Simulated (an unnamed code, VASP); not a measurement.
## Cu: VASP beside the unnamed code

```
CELL_PARAMETERS angstrom
2.53410 0.00000 0.00000
-1.26705 2.19459 0.00000
0.00000 0.00000 4.19482
ATOMIC_POSITIONS crystal
Cu 0.33333 0.66667 0.25000
Cu 0.66667 0.33333 0.75000
```

Change from the starting cell: strain +0.0200 x Voigt [0, 0, 1, 0, 0, 0], atoms carried along.

Alike in both runs: task single point; functional r2SCAN; k mesh 24 × 24 × 12; occupations gaussian, width 0.15 eV; no spin polarisation.

|  | VASP | unnamed code |
| --- | --- | --- |
| version | VASP 6.6.1 | unnamed code |
| potentials or method | VASP PAW PBE potentials, release 64 (Cu) | scalar-relativistic, plane waves, PAW |
| plane-wave cutoff (eV) | 520 | 500 |
| valence electrons in the cell | 22 | 38 |

```csv
,VASP,unnamed code,unnamed code less VASP
gap on the k mesh at the Fermi level (eV),none,none,-
pressure (GPa),-2.0,-2.8,-0.78
"traceless stress, the component that is largest in VASP (GPa)",-1.16,-1.20,-0.041
```

VASP's potentials were made for PBE, not for r2SCAN. A gap of «none» marks a metal or a gap that the smearing closes. VASP's potentials hold 22 valence electrons a cell and the unnamed code's 38, so a difference there can come from the potentials and not from the codes.

Cost of the runs:

- unnamed code: 53 s of wall time on 1 thread of an Intel Xeon at 2.5 GHz (Skylake/Cascade Lake), started by `dft run input.yaml --threads 1 --pin off --max-ram 2560MiB --backend cpu --events-out ev --progress --plain --runs-dir out`.

Each time is that of a single run on a host shared with other jobs, which can slow it. A time includes anything else that the run computed. The unnamed code was a development build. These times show the scale of the cost.
